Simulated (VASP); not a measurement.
Set up this calculation in VASP 6.6.1, as the native input.

* Task: single point
* Functional: PBE
* Potentials or basis: VASP PAW PBE potentials, release 64 (Sc_sv, H, Cl)
* Cutoff: 500 eV
* k mesh: 6 × 6 × 4
* Occupations: gaussian, width 0.1 eV
* Spin: no spin polarisation
* Dipole correction: no
* Further INCAR settings: ALGO = Normal; EDIFF = 1e-06; NBANDS = 21

The structure of ScHCl2 lies in POSCAR:

```
ScHCl2
1.0
    4.2432059500      0.0000000000      0.0000000000
   -2.1216029800      3.6747241500      0.0000000000
    0.0000000000      0.0000000000      5.3476018900
Sc H Cl
1 1 2
Direct
    0.0000000000      0.0000000000      0.5000000000
    0.0000000000      0.0000000000      0.0000000000
    0.3333333300      0.6666666700      0.0000000000
    0.6666666700      0.3333333300      0.0000000000
```

The cell was generated, and may not be a known phase.

These files were run (other wordings do the same):

INCAR

```
SYSTEM = ScHCl2
PREC = Accurate
ENCUT = 500
EDIFF = 1E-6
ISMEAR = 0
SIGMA = 0.1
LREAL = .FALSE.
LASPH = .TRUE.
NELM = 120
ALGO = Normal
ISIF = 2
LWAVE = .FALSE.
LCHARG = .TRUE.
GGA = PE
LELF = .TRUE.
LVHAR = .TRUE.
NBANDS = 21
GGA_COMPAT = .FALSE.
```

KPOINTS

```
regular mesh
0
G
  6 6 4
  0 0 0
```

Potentials or basis: VASP PAW PBE potentials, release 64 (Sc_sv, H, Cl).

The run is started by

```sh
$ cat potpaw_PBE.64/Sc_sv/POTCAR potpaw_PBE.64/H/POTCAR potpaw_PBE.64/Cl/POTCAR > POTCAR
$ mpirun -np 1 vasp_std > vasp.out
```

It gave:

* Pressure: 2.9 GPa
* Band gap on the k mesh: zero (bands 13 and 14 overlap by 2.13 eV)

Caveat: the stress differs along the axes, from -14 to 11 GPa.

Run time: 26 s on 1 thread of Intel Xeon 8481C, on a shared host, peak memory 0.21 GiB.
